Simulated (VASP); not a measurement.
# BPWS2 (an interface model) in VASP: single point with PBEsol

Aim: the single point of BPWS2 (an interface model) with PBEsol.

Program: VASP 6.6.1. These are calculated values, not measurements. Logs are shortened: lines on timing, memory, paths and dates and some standing lists are left out, and cuts for length are marked.

## Step 1: The cell of the first run

The cell holds layers of an interface, 5 atoms: a = 3.173 Å, b = 3.173 Å, c = 21.740 Å, α = 90.00°, β = 90.00°, γ = 120.00°.

## Step 2: Single point, PBEsol

Contents of INCAR:

```
SYSTEM = BPWS2
PREC = Accurate ; ENCUT = 420
EDIFF = 1E-6 ; ISMEAR = 0
SIGMA = 0.04 ; LREAL = .FALSE.
LASPH = .TRUE. ; NELM = 120
ALGO = Normal ; ISIF = 2
LWAVE = .FALSE. ; LCHARG = .TRUE.
LDIPOL = .TRUE. ; IDIPOL = 3
DIPOL = 0.5 0.5 0.512 ; GGA = PS
LELF = .TRUE. ; LVHAR = .TRUE.
LVACPOTAV = .TRUE. ; NBANDS = 25
GGA_COMPAT = .FALSE. ; NELMDL = -8
```

Contents of KPOINTS:

```
regular mesh
0
G
  12 12 1
  0 0 0
```

Contents of POSCAR:

```
BPWS2
1.0
    3.1730039023      0.0000000000      0.0000000000
   -1.5865019511      2.7479019857      0.0000000000
    0.0000000000      0.0000000000     21.7400000000
S W B P
2 1 1 1
Direct
    0.6666666667      0.3333333333      0.3499436995
    0.6666666667      0.3333333333      0.4932588730
    0.3333333333      0.6666666667      0.4215765894
    0.3333333333      0.6666666667      0.6487452704
    0.0000000000      0.0000000000      0.6481131023
```

Potentials or basis: VASP PAW PBE potentials, release 64 (S, W_sv, B, P).

Started as:

```
$ cat potpaw_PBE.64/S/POTCAR potpaw_PBE.64/W_sv/POTCAR potpaw_PBE.64/B/POTCAR potpaw_PBE.64/P/POTCAR > POTCAR
$ mpirun -np 1 vasp_std > vasp.out
```

OUTCAR:

```text
SYSTEM = BPWS2
   PREC = Accurate
   ENCUT = 420
   EDIFF = 1E-6
   ISMEAR = 0
   LREAL = .FALSE.
   LASPH = .TRUE.
   NELM = 120
   ISIF = 2
   GGA = PS
   NELMDL = -8

 ion  position               nearest neighbor table
   1  0.667  0.333  0.350-   3 2.40   3 2.40   3 2.40
   2  0.667  0.333  0.493-   3 2.41   3 2.41   3 2.41
   3  0.333  0.667  0.422-   1 2.40   1 2.40   1 2.40   2 2.41   2 2.41   2 2.41
   4  0.333  0.667  0.649-   5 1.83   5 1.83   5 1.83
   5  0.000  0.000  0.648-   4 1.83   4 1.83   4 1.83

  LATTYP: Found a hexagonal cell.
 ALAT       =     3.1730039023
 C/A-ratio  =     6.8515516115

  Lattice vectors:

 A1 = (   3.1730039023,   0.0000000000,   0.0000000000)
 A2 = (  -1.5865019511,   2.7479019857,   0.0000000000)
 A3 = (   0.0000000000,   0.0000000000,  21.7400000000)

Analysis of symmetry for initial positions (statically):
=====================================================================
 Subroutine PRICEL returns:
 Original cell was already a primitive cell.

 Routine SETGRP: Setting up the symmetry group for a
 hexagonal supercell.

 Subroutine GETGRP returns: Found  6 space group operations
 (whereof  6 operations were pure point group operations)
 out of a pool of 24 trial point group operations.

The static configuration has the point symmetry C_3v.

Analysis of symmetry for dynamics (positions and initial velocities):
=====================================================================
 Subroutine PRICEL returns:
 Original cell was already a primitive cell.

 Routine SETGRP: Setting up the symmetry group for a
 hexagonal supercell.

 Subroutine GETGRP returns: Found  6 space group operations
 (whereof  6 operations were pure point group operations)
 out of a pool of 24 trial point group operations.

The dynamic configuration has the point symmetry C_3v.

 Subroutine INISYM returns: Found  6 space group operations
 (whereof  6 operations are pure point group operations),
 and found     1 'primitive' translations

----------------------------------------------------------------------------------------

                                     Primitive cell

  volume of cell :     189.5533

  direct lattice vectors                    reciprocal lattice vectors
     3.173003902  0.000000000  0.000000000     0.315158768  0.181956999  0.000000000
    -1.586501951  2.747901986  0.000000000     0.000000000  0.363913999  0.000000000
     0.000000000  0.000000000 21.740000000     0.000000000  0.000000000  0.045998160

  length of vectors
[... 90 lines left out ...]
   POTIM  = 0.5000    time-step for ionic-motion
   TEBEG  =    0.0;   TEEND  =   0.0 temperature during run
   PSTRESS=    0.0 pullay stress
   NELECT =      34.0000    total number of electrons
   NUPDOWN=      -1.0000    fix difference up-down
   EMIN   =  10.00;   EMAX   =-10.00  energy-range for DOS
   EFERMI =   0.00;   METHOD = LEGACY
   ISMEAR =     0;   SIGMA  =   0.04  broadening in eV -4-tet -1-fermi 0-gaus
   EFERMI_NEDOS =   21; number of points for ismear=-14 and -15
   IALGO  =     38    algorithm
   IMIX   =      4    mixing-type and parameters
     AMIX     =   0.40;   BMIX     =  1.00
     AMIX_MAG =   1.60;   BMIX_MAG =  1.00
  volume/ion in A,a.u.               =      37.91       255.83
  Fermi-wavevector in a.u.,A,eV,Ry     =   0.923260  1.744708 11.597728  0.852409
  Thomas-Fermi vector in A             =   2.048877
   LORBIT       =      0    0 simple, 1 ext, 2 COOP (PROOUT), +10 PAW based schemes
   GGA     = PS    functional components
   LHFCALC =     F    Hartree Fock is set to
   AEXX    =    0.0000 exact exchange contribution
   IVDW    =     0    specifies the selected vdW correction
   LEPSILON=     F    determine dielectric tensor
   LRPA    =     F    only Hartree local field effects (RPA)
 non-spin polarized calculation
 Gauss-broadening in eV      SIGMA  =   0.04
  energy-cutoff  :      420.00
  volume of cell :      189.55
 maximum number of plane-waves:      3735
 NGX is ok and might be reduce to    24
   NGX = 11   NGY = 11   NGZ = 73

 dipolmoment           0.000000      0.000000      0.000980 electrons x Angstroem

 number of electron      33.9999995 magnetization

 dipolmoment           0.000000      0.000000     -0.009281 electrons x Angstroem

 Free energy of the ion-electron system (eV)
  ---------------------------------------------------
  ext. energy  EPLUGINS =         0.00000000
  ---------------------------------------------------
  free energy    TOTEN  =       -37.98290489 eV

  energy without entropy =      -37.98290489  energy(sigma->0) =      -37.98290489

 E-fermi :   0.0258     XC(G=0):  -5.1352

 val. band max:       -0.2525948890   @ k =   0.3333   0.3333   0.0000
 cond. band min:       0.5649726226   @ k =   0.3333   0.3333   0.0000
 fundamental gap:      0.8175675115
 Fermi energy:         0.0257869867

 k-point     1 :       0.0000    0.0000    0.0000
  band No.  band energies     occupation
      1     -74.5858      2.00000
      2     -38.8415      2.00000
      3     -38.6795      2.00000
      4     -38.6795      2.00000
      5     -15.4719      2.00000
      6     -14.1382      2.00000
[... 521 lines left out ...]
     24       6.2809      0.00000
     25       6.3028      0.00000

------------------------ aborting loop because EDIFF is reached ----------------------------------------

  FORCE on cell =-STRESS in cart. coord.  units (eV):
  Direction    XX          YY          ZZ          XY          YZ          ZX
  --------------------------------------------------------------------------------------
  -------------------------------------------------------------------------------------
  Total        0.1128936      0.1128936      0.0353810      0.0000000      0.0000000      0.0000000
  in kB        0.9542204      0.9542204      0.2990537      0.0000000      0.0000000      0.0000000
  external PRESSURE =       0.7358315 kB  Pullay stress =       0.0000000 kB

 VOLUME and BASIS-vectors are now :
 -----------------------------------------------------------------------------
  energy-cutoff  :      420.00
  volume of cell :      189.55
      direct lattice vectors                 reciprocal lattice vectors
     3.173003902  0.000000000  0.000000000     0.315158768  0.181956999  0.000000000
    -1.586501951  2.747901986  0.000000000     0.000000000  0.363913999  0.000000000
     0.000000000  0.000000000 21.740000000     0.000000000  0.000000000  0.045998160

 POSITION                                       TOTAL-FORCE (eV/Angst)
 -----------------------------------------------------------------------------------
      1.58650      0.91597      7.60778         0.000000     -0.000000     -0.018094
      1.58650      0.91597     10.72345        -0.000000      0.000000      0.016957
     -0.00000      1.83193      9.16508         0.000000      0.000000     -0.001087
     -0.00000      1.83193     14.10372        -0.000000      0.000000      0.003120
      0.00000      0.00000     14.08998         0.000000      0.000000     -0.000895
 -----------------------------------------------------------------------------------
    total drift:                                0.000000     -0.000000      0.000046

  FREE ENERGIE OF THE ION-ELECTRON SYSTEM (eV)
  ---------------------------------------------------
  free  energy   TOTEN  =       -37.9829048910 eV

  energy  without entropy=      -37.9829048910  energy(sigma->0) =      -37.98290489

 vacuum level on the upper side and lower side of the slab         4.902         5.094
```

OSZICAR:

```text
N       E                     dE             d eps       ncg     rms          rms(c)
DAV:   1     0.205776931704E+03    0.20578E+03   -0.15540E+04  1102   0.965E+02
DAV:   2    -0.235630080579E+02   -0.22934E+03   -0.21969E+03  1240   0.245E+02
DAV:   3    -0.398518171086E+02   -0.16289E+02   -0.16067E+02  1246   0.645E+01
[... 21 lines left out ...]
DAV:  25    -0.379828923849E+02   -0.15346E-04   -0.78328E-07   893   0.388E-03    0.298E-03
DAV:  26    -0.379829006265E+02   -0.82417E-05   -0.42642E-07   843   0.182E-03    0.143E-03
DAV:  27    -0.379829030927E+02   -0.24662E-05   -0.11158E-07   829   0.116E-03    0.938E-04
DAV:  28    -0.379829043341E+02   -0.12414E-05   -0.41716E-08   738   0.556E-04    0.454E-04
DAV:  29    -0.379829048910E+02   -0.55687E-06   -0.20509E-08   731   0.456E-04
   1 F= -.37982905E+02 E0= -.37982905E+02  d E =-.289049E-24
```

Run time: 3.5 min. Hardware: 1 thread of Intel Xeon (Emerald Rapids), shared host; peak memory 0.32 GiB.

Results:

* Free energy: -37.9829 eV
* Largest force: 0.018 eV/Å
* Band gap on the k mesh: 0.82 eV

Forces in eV/Å, atoms in the order of the input:
```
S    0.000  0.000 -0.018
S    0.000  0.000  0.017
W    0.000  0.000 -0.001
B    0.000  0.000  0.003
P    0.000  0.000 -0.001
```

Levels at points of the mesh, in eV from the valence-band top:
```csv
k point,band 15,band 16,band 17,band 18,band 19,band 20
"(0.00, 0.00, 0.00)",-1.59,-1.59,-0.37,2.52,2.52,2.72
"(0.50, 0.00, 0.00)",-1.67,-1.40,-1.08,1.45,2.48,2.90
```

Caveat: the PAW data sets were made with another functional, which shifts forces and pressure a little; spin-orbit coupling is left out, which moves the levels of the heavy elements.
